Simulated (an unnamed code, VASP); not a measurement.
**WC in VASP and in the unnamed code**

The input INCAR:

```
PREC     = Accurate       # precision mode
ENCUT    = 520            # plane-wave cutoff, eV
EDIFF    = 1E-7           # SCF threshold, eV
ISMEAR   = 0              # smearing method
SIGMA    = 0.1            # smearing width, eV
LREAL    = Auto         
LASPH    = True           # aspherical terms in the spheres
NELM     = 60             # most SCF steps
ALGO     = Normal         # electronic algorithm
ISIF     = 2              # what is computed and relaxed
LWAVE    = False          # write WAVECAR
LCHARG   = False          # write CHGCAR
LDIPOL   = True         
IDIPOL   = 3            
DIPOL    = 0.5 0.5 0.458
GGA      = PE             # functional
IVDW     = 12             # dispersion correction
NBANDS   = 126            # bands
```

The input KPOINTS:

```
Automatic mesh
0
Gamma
  4 3 1
```

The input POSCAR:

```
WC
1.0
    5.6653313018      0.0000000000      0.0000000000
    0.0000000000      5.8038113749      0.0000000000
    0.0000000000      0.0000000000     23.8639561044
C W
12 12
Direct
    0.2500000000      0.0000000000      0.3352336036
    0.2500000000      0.5000000000      0.3352336036
    0.7500000000      0.0000000000      0.3352336036
    0.7500000000      0.5000000000      0.3352336036
    0.2500000000      0.7500000000      0.4405440573
    0.2500000000      0.2500000000      0.4405440573
    0.7500000000      0.7500000000      0.4405440573
    0.7500000000      0.2500000000      0.4405440573
    0.2518810583      0.5003416940      0.5470262067
    0.2507326291     -0.0032650055      0.5467541956
    0.7482013768      0.5002002149      0.5469858072
    0.7491411689     -0.0032161207      0.5466501210
    0.0000000000      0.7500000000      0.3703370882
    0.0000000000      0.2500000000      0.3703370882
    0.5000000000      0.7500000000      0.3703370882
    0.5000000000      0.2500000000      0.3703370882
    0.0000557625      0.5012259236      0.4757741564
   -0.0000235596     -0.0000940436      0.4762275931
    0.4999596287      0.4996733299      0.4758436922
    0.4999791941      0.0002403441      0.4759763267
    0.0002733726      0.2470589610      0.5813682805
   -0.0001167202      0.7486587087      0.5796716716
    0.4999523452      0.2504249422      0.5791729327
    0.4999854018      0.7474212001      0.5787253783
```

Input for the unnamed code:

```yaml
crystal:
  lattice:
    - [5.6653313018, 0.0, 0.0]
    - [0.0, 5.8038113749, 0.0]
    - [0.0, 0.0, 23.8639561044]
  atoms:
    - { symbol: C, position: [0.25, 0.0, 0.3352336036] }
    - { symbol: C, position: [0.25, 0.5, 0.3352336036] }
    - { symbol: C, position: [0.75, 0.0, 0.3352336036] }
    - { symbol: C, position: [0.75, 0.5, 0.3352336036] }
    - { symbol: W, position: [0.0, 0.75, 0.3703370882] }
    - { symbol: W, position: [0.0, 0.25, 0.3703370882] }
    - { symbol: W, position: [0.5, 0.75, 0.3703370882] }
    - { symbol: W, position: [0.5, 0.25, 0.3703370882] }
    - { symbol: C, position: [0.25, 0.75, 0.4405440573] }
    - { symbol: C, position: [0.25, 0.25, 0.4405440573] }
    - { symbol: C, position: [0.75, 0.75, 0.4405440573] }
    - { symbol: C, position: [0.75, 0.25, 0.4405440573] }
    - { symbol: W, position: [5.57625e-05, 0.5012259236, 0.4757741564] }
    - { symbol: W, position: [-2.35596e-05, -9.40436e-05, 0.4762275931] }
    - { symbol: W, position: [0.4999596287, 0.4996733299, 0.4758436922] }
    - { symbol: W, position: [0.4999791941, 0.0002403441, 0.4759763267] }
    - { symbol: C, position: [0.2518810583, 0.500341694, 0.5470262067] }
    - { symbol: C, position: [0.2507326291, -0.0032650055, 0.5467541956] }
    - { symbol: C, position: [0.7482013768, 0.5002002149, 0.5469858072] }
    - { symbol: C, position: [0.7491411689, -0.0032161207, 0.546650121] }
    - { symbol: W, position: [0.0002733726, 0.247058961, 0.5813682805] }
    - { symbol: W, position: [-0.0001167202, 0.7486587087, 0.5796716716] }
    - { symbol: W, position: [0.4999523452, 0.2504249422, 0.5791729327] }
    - { symbol: W, position: [0.4999854018, 0.7474212001, 0.5787253783] }
basis:
  ecutwfc: 420
kpoints:
  mp_grid: { grid: [4, 3, 1] }
hamiltonian:
  xc: pbe
  dispersion: d3bj
scf:
  occupations: { method: gaussian, width: 0.1 }
output:
  forces: true
  eigenvalues: true
  write_density: true
  volumetric_format: npy
efield:
  axis: 3
  dipole_correction: true
  ramp_width: 0.04
```

Alike in both runs: task single point; functional PBE; dispersion D3(BJ); k mesh 4 × 3 × 1; occupations gaussian, width 0.1 eV; no spin polarisation.

|  | VASP | unnamed code |
| --- | --- | --- |
| version | VASP 6.6.1 | unnamed code |
| potentials or method | VASP PAW PBE potentials, release 64 (C, W_sv) | scalar-relativistic, plane waves, PAW |
| plane-wave cutoff (eV) | 520 | 420 |
| valence electrons in the cell | 216 | 216 |

|  | VASP | unnamed code | unnamed code less VASP |
| --- | --- | --- | --- |
| gap on the k mesh at the Fermi level (eV) | none | none | - |
| rms of the force components (eV/Å) | 0.855 | 0.861 | +0.0058 |

A gap of «none» marks a metal or a gap that the smearing closes.

The k mesh is coarse, so the values compare programs but aren't converged. Spin-orbit coupling is off throughout.

Run times:

- unnamed code: 25 s of wall time on 4 threads of an Intel Xeon Platinum 8259CL (Skylake/Cascade Lake), started by `dft run input.yaml --threads 4 --pin off --max-ram 10240MiB --backend cpu --events-out ev --progress --plain --runs-dir out`.

Each run was timed once on a shared host, so it is rough. A time includes anything else that the run computed. The unnamed code was a development build.
